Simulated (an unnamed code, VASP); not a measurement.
Cu2Os in VASP and in the unnamed code

The input INCAR:

```
SYSTEM = Cu2Os
ALGO = Normal
EDIFF = 1E-7
EDIFFG = -0.04
ENCUT = 600
GGA = PE
GGA_COMPAT = .False.
IBRION = 2
ISIF = 3
ISMEAR = 0
LASPH = .True.
LCHARG = .False.
LREAL = .False.
LWAVE = .False.
NELM = 120
NELMIN = 4
NSW = 90
PREC = Accurate
SIGMA = 0.1
```

KPOINTS

```
k-points
0
Gamma
  6 6 6
  0 0 0
```

File POSCAR:

```
Cu2Os
1.0
    0.0000000000      2.6943961800      2.6943961800
    2.6943961800      0.0000000000      2.6943961800
    2.6943961800      2.6943961800      0.0000000000
Cu Os
2 1
Direct
    0.2500000000      0.2500000000      0.2500000000
    0.7500000000      0.7500000000      0.7500000000
    0.0000000000      0.0000000000      0.0000000000
```

Input for the unnamed code:

```yaml
crystal:
  lattice:
    - [0.0, 2.69439618, 2.69439618]
    - [2.69439618, 0.0, 2.69439618]
    - [2.69439618, 2.69439618, 0.0]
  atoms:
    - { symbol: Cu, position: [0.25, 0.25, 0.25] }
    - { symbol: Cu, position: [0.75, 0.75, 0.75] }
    - { symbol: Os, position: [0.0, 0.0, 0.0] }
basis:
  ecutwfc: 420
kpoints:
  mp_grid: { grid: [6, 6, 6] }
hamiltonian:
  xc: pbe
scf:
  occupations: { method: gaussian, width: 0.1 }
  lower_state_search: "off"
output:
  forces: true
  stress: true
  eigenvalues: true
relax:
  adjacent_minimum: "off"
  f_tol: 0.04
  max_steps: 70
  cell: { stress_tol: 0.4 }
```

Change from the starting cell: species swapped into the PbF2 type (Fm-3m, No. 225).

Alike in both runs: task relaxation of cell and atoms; functional PBE; k mesh 6 × 6 × 6; occupations gaussian, width 0.1 eV; no spin polarisation.

```csv
,VASP,unnamed code
version,VASP 6.6.1,unnamed code
potentials or method,"VASP PAW PBE potentials, release 64 (Cu, Os), cutoff 600 eV","scalar-relativistic, plane waves, PAW"
valence electrons in the cell,30,54
```

```csv
,VASP,unnamed code,unnamed code less VASP
"gap on the k mesh at the Fermi level, each at its own relaxed structure (eV)",none,none,-
relaxed volume (Å³/atom),15.79,15.76,-0.028
relaxed cell length with the largest relative difference (Å),4.062,4.059,-0.0024
```

A gap of «none» marks a metal or a gap that the smearing closes. VASP's potentials hold 30 valence electrons a cell and the unnamed code's 54, so a difference there can come from the potentials and not from the codes.

Neither program's run includes spin-orbit coupling. Noted on VASP's run: the volume moved by over 15 %.

Cost of the runs:

- unnamed code: 22 s of wall time on 1 thread of an Arm Neoverse N1, started by `dft run input.yaml --threads 1 --pin off --max-ram 2048MiB --backend cpu --events-out ev --progress --plain --runs-dir out`.

Each time is that of a single run on a shared host, so it is rough. The unnamed code's time covers its whole relaxation, of 7 steps. The unnamed code was a development build.
